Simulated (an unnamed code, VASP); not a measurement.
## Two plane-wave programs on Na

```
CELL_PARAMETERS angstrom
-1.57088 1.85050 2.54208
1.85050 -1.57088 2.54208
1.77000 1.77000 -2.34295
ATOMIC_POSITIONS crystal
Na 0.00000 0.00000 0.00000
```

Change from the starting cell: equal engineering shear yz, xz and xy +0.1100, equal normal strain along x, y and z +0.0000.

Alike in both runs: task single point; functional LDA; k mesh 18 × 18 × 18; occupations gaussian, width 0.15 eV; no spin polarisation.

|  | VASP | unnamed code |
| --- | --- | --- |
| version | VASP 6.6.1 | unnamed code |
| potentials or method | VASP PAW LDA potentials, release 64 (Na_pv) | scalar-relativistic, plane waves, PAW |
| plane-wave cutoff (eV) | 520 | 520 |
| valence electrons in the cell | 7 | 9 |

VASP gave:

| Property | Result |
| --- | --- |
| gap on the k mesh at the Fermi level (eV) | none |
| pressure (GPa) | 0.0 |
| traceless stress, the component that is largest in VASP (GPa) | -0.61 |

Problem. Which values does the unnamed code return?

Solution. gap on the k mesh at the Fermi level (eV): none; pressure (GPa): 0.2; traceless stress, the component that is largest in VASP (GPa): -0.61.

LDA's correlation is that of Perdew and Zunger in VASP and of Perdew and Wang (1992) in the unnamed code. A gap of «none» marks a metal or a gap that the smearing closes. VASP's potentials hold 7 valence electrons a cell and the unnamed code's 9, so a difference there can come from the potentials and not from the codes.

Cost of the runs:

|  | VASP | unnamed code |
| --- | --- | --- |
| wall time | not given | 43 s |
| run on | 1 core | 1 thread |
| processor | Intel Xeon 6975P-C (Granite Rapids) | Arm Neoverse N1 |
| launch command | `mpirun -np 1 vasp_std > vasp.out` | `dft run input.yaml --threads 1 --pin off --max-ram 2048MiB --backend cpu --events-out ev --progress --plain --runs-dir out` |

Each run was timed once on a shared host, so it is rough. A run may also have computed things that aren't shown. The unnamed code was a development build.
